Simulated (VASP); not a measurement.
# MoS2 in VASP: single point with PBEsol+D4

Aim: the single point of MoS2 with PBEsol+D4.

Everything below comes from runs of VASP 6.6.1. Logs are shortened: lines on timing, memory, paths and dates and some standing lists are left out, and cuts for length are marked.

## (1) The cell of the first run

The cell holds a sheet with vacuum, 3 atoms: a = 3.125 Å, b = 3.125 Å, c = 30.040 Å, α = 90.00°, β = 90.00°, γ = 120.00°.

## (2) Single point, PBEsol+D4

INCAR reads:

```
PREC = Accurate ; ENCUT = 400
EDIFF = 1E-6 ; ISMEAR = 0
SIGMA = 0.03 ; LREAL = False
LASPH = True ; NELM = 120
ALGO = Normal ; ISIF = 2
LWAVE = False ; LCHARG = True
LDIPOL = True ; IDIPOL = 3
DIPOL = 0.5 0.5 0.285 ; GGA = PS
IVDW = 13 ; LELF = True
LVHAR = True ; LVACPOTAV = True
NBANDS = 20 ; GGA_COMPAT = False
NELMDL = -8
```

KPOINTS reads:

```
Automatic mesh
0
Gamma
  12 12 1
```

POSCAR reads:

```
MoS2
1.0
    3.1250607412      0.0000000000      0.0000000000
   -1.5625303706      2.7063819903      0.0000000000
    0.0000000000      0.0000000000     30.0399999981
S Mo
2 1
Direct
    0.6666666667      0.3333333333      0.2329760120
    0.6666666667      0.3333333333      0.3369307790
    0.3333333333      0.6666666667      0.2849533955
```

Potentials or basis: VASP PAW PBE potentials, release 64 (S, Mo_sv).

Launch:

```
$ cat potpaw_PBE.64/S/POTCAR potpaw_PBE.64/Mo_sv/POTCAR > POTCAR
$ mpirun -np 1 vasp_std > vasp.out
```

OUTCAR:

```text
PREC = Accurate
   ENCUT = 400
   EDIFF = 1E-6
   ISMEAR = 0
   LREAL = False
   LASPH = True
   NELM = 120
   ISIF = 2
   GGA = PS
   IVDW = 13
   NELMDL = -8

 ion  position               nearest neighbor table
   1  0.667  0.333  0.233-   3 2.39   3 2.39   3 2.39
   2  0.667  0.333  0.337-   3 2.39   3 2.39   3 2.39
   3  0.333  0.667  0.285-   1 2.39   2 2.39   1 2.39   2 2.39   1 2.39   2 2.39

  LATTYP: Found a hexagonal cell.
 ALAT       =     3.1250607412
 C/A-ratio  =     9.6126131573

  Lattice vectors:

 A1 = (   3.1250607412,   0.0000000000,   0.0000000000)
 A2 = (  -1.5625303706,   2.7063819903,   0.0000000000)
 A3 = (   0.0000000000,   0.0000000000,  30.0399999981)

Analysis of symmetry for initial positions (statically):
=====================================================================
 Subroutine PRICEL returns:
 Original cell was already a primitive cell.

 Routine SETGRP: Setting up the symmetry group for a
 hexagonal supercell.

 Subroutine GETGRP returns: Found 12 space group operations
 (whereof  6 operations were pure point group operations)
 out of a pool of 24 trial point group operations.

The static configuration has the point symmetry C_3v.
 The point group associated with its full space group is D_3h.

Analysis of symmetry for dynamics (positions and initial velocities):
=====================================================================
 Subroutine PRICEL returns:
 Original cell was already a primitive cell.

 Routine SETGRP: Setting up the symmetry group for a
 hexagonal supercell.

 Subroutine GETGRP returns: Found 12 space group operations
 (whereof  6 operations were pure point group operations)
 out of a pool of 24 trial point group operations.

The dynamic configuration has the point symmetry C_3v.
 The point group associated with its full space group is D_3h.

 Subroutine INISYM returns: Found 12 space group operations
 (whereof  6 operations are pure point group operations),
 and found     1 'primitive' translations

----------------------------------------------------------------------------------------

                                     Primitive cell

  volume of cell :     254.0665

  direct lattice vectors                    reciprocal lattice vectors
     3.125060741  0.000000000  0.000000000     0.319993780  0.184748495  0.000000000
    -1.562530371  2.706381990  0.000000000     0.000000000  0.369496990  0.000000000
     0.000000000  0.000000000 30.039999998     0.000000000  0.000000000  0.033288948

  length of vectors
[... 83 lines left out ...]
   NFREE  =      0    steps in history (QN), initial steepest desc. (CG)
   ISIF   =      2    stress and relaxation
   ISYM   =      2    0-nonsym 1-usesym 2-fastsym
   POTIM  = 0.5000    time-step for ionic-motion
   TEBEG  =    0.0;   TEEND  =   0.0 temperature during run
   PSTRESS=    0.0 pullay stress
   NELECT =      26.0000    total number of electrons
   NUPDOWN=      -1.0000    fix difference up-down
   EMIN   =  10.00;   EMAX   =-10.00  energy-range for DOS
   EFERMI =   0.00;   METHOD = LEGACY
   ISMEAR =     0;   SIGMA  =   0.03  broadening in eV -4-tet -1-fermi 0-gaus
   EFERMI_NEDOS =   21; number of points for ismear=-14 and -15
   IALGO  =     38    algorithm
   IMIX   =      4    mixing-type and parameters
     AMIX     =   0.40;   BMIX     =  1.00
     AMIX_MAG =   1.60;   BMIX_MAG =  1.00
  volume/ion in A,a.u.               =      84.69       571.51
  Fermi-wavevector in a.u.,A,eV,Ry     =   0.765744  1.447046  7.977959  0.586363
  Thomas-Fermi vector in A             =   1.865931
   LORBIT       =      0    0 simple, 1 ext, 2 COOP (PROOUT), +10 PAW based schemes
   GGA     = PS    functional components
   LHFCALC =     F    Hartree Fock is set to
   AEXX    =    0.0000 exact exchange contribution
   IVDW    =    13    specifies the selected vdW correction
   LEPSILON=     F    determine dielectric tensor
   LRPA    =     F    only Hartree local field effects (RPA)
 non-spin polarized calculation
 Gauss-broadening in eV      SIGMA  =   0.03
  energy-cutoff  :      400.00
  volume of cell :      254.07
 maximum number of plane-waves:      4651
   NGX = 11   NGY = 11   NGZ = 97

 dipolmoment           0.000000      0.000000     -0.000006 electrons x Angstroem

 number of electron      26.0000004 magnetization

 dipolmoment           0.000000      0.000000      0.000004 electrons x Angstroem

 Free energy of the ion-electron system (eV)
  ---------------------------------------------------
  ext. energy  EPLUGINS =         0.00000000
  ---------------------------------------------------
  free energy    TOTEN  =       -23.42030460 eV

  energy without entropy =      -23.42030460  energy(sigma->0) =      -23.42030460

 E-fermi :  -2.9194     XC(G=0):  -2.6143

 val. band max:       -3.2511696078   @ k =   0.3333   0.3333   0.0000
 cond. band min:      -1.3829988871   @ k =   0.3333   0.3333   0.0000
 fundamental gap:      1.8681707207
 Fermi energy:        -2.9194498709

 k-point     1 :       0.0000    0.0000    0.0000
  band No.  band energies     occupation
      1     -63.9340      2.00000
      2     -38.1615      2.00000
      3     -37.8764      2.00000
      4     -37.8764      2.00000
      5     -17.5291      2.00000
      6     -16.1677      2.00000
[... 426 lines left out ...]
     19       4.3751      0.00000
     20       6.4302      0.00000

------------------------ aborting loop because EDIFF is reached ----------------------------------------

  DFT-D4 for vdW energy calculation

  Edisp (eV):   -0.51431

  FORCE on cell =-STRESS in cart. coord.  units (eV):
  Direction    XX          YY          ZZ          XY          YZ          ZX
  --------------------------------------------------------------------------------------
  -------------------------------------------------------------------------------------
  Total      -0.08710    -0.08710    -0.10753     0.00000     0.00000     0.00000
  in kB      -0.54927    -0.54927    -0.67812     0.00000     0.00000     0.00000
  external pressure =       -0.59 kB  Pullay stress =        0.00 kB

 VOLUME and BASIS-vectors are now :
 -----------------------------------------------------------------------------
  energy-cutoff  :      400.00
  volume of cell :      254.07
      direct lattice vectors                 reciprocal lattice vectors
     3.125060741  0.000000000  0.000000000     0.319993780  0.184748495  0.000000000
    -1.562530371  2.706381990  0.000000000     0.000000000  0.369496990  0.000000000
     0.000000000  0.000000000 30.039999998     0.000000000  0.000000000  0.033288948

 POSITION                                       TOTAL-FORCE (eV/Angst)
 -----------------------------------------------------------------------------------
      1.56253      0.90213      6.99860        -0.000000     -0.000000      0.000865
      1.56253      0.90213     10.12140         0.000000      0.000000     -0.000865
     -0.00000      1.80425      8.56000        -0.000000      0.000000     -0.000000
 -----------------------------------------------------------------------------------
    total drift:                                0.000001     -0.000001      0.000059

  FREE ENERGIE OF THE ION-ELECTRON SYSTEM (eV)
  ---------------------------------------------------
  free  energy   TOTEN  =       -23.9346154313 eV

  energy  without entropy=      -23.9346154313  energy(sigma->0) =      -23.93461543

 vacuum level on the upper side and lower side of the slab         2.669         2.669
```

OSZICAR:

```text
N       E                     dE             d eps       ncg     rms          rms(c)
DAV:   1     0.133021029493E+03    0.13302E+03   -0.11758E+04  1064   0.797E+02
DAV:   2    -0.127195174342E+02   -0.14574E+03   -0.14058E+03  1056   0.193E+02
DAV:   3    -0.247237745944E+02   -0.12004E+02   -0.11951E+02  1044   0.512E+01
[... 18 lines left out ...]
DAV:  22    -0.234202889403E+02   -0.10691E-04   -0.21779E-07   740   0.183E-03    0.941E-04
DAV:  23    -0.234202979117E+02   -0.89714E-05   -0.28980E-07   684   0.180E-03    0.504E-04
DAV:  24    -0.234203022726E+02   -0.43609E-05   -0.12289E-07   692   0.983E-04    0.334E-04
DAV:  25    -0.234203038219E+02   -0.15492E-05   -0.20687E-08   572   0.448E-04    0.290E-04
DAV:  26    -0.234203045968E+02   -0.77497E-06   -0.79204E-09   508   0.312E-04
   1 F= -.23934615E+02 E0= -.23934615E+02  d E =-.187261E-56
```

Run time: 2.3 min. Hardware: 1 thread of Intel Xeon 8481C, shared host; peak memory 0.29 GiB.

What came out:

| Item | Value |
| --- | --- |
| Free energy | -23.9346 eV |
| Band gap on the k mesh | 1.87 eV |
| Dispersion energy per atom | -0.171 eV |

Levels at points of the mesh, in eV from the valence-band top:
```csv
k point,band 11,band 12,band 13,band 14,band 15,band 16
"(0.00, 0.00, 0.00)",-1.43,-1.43,-0.14,2.94,2.94,3.20
"(0.50, 0.00, 0.00)",-1.98,-0.85,-0.67,2.47,2.96,3.98
```

Caveat: the PAW data sets were made with another functional, which shifts forces and pressure a little.
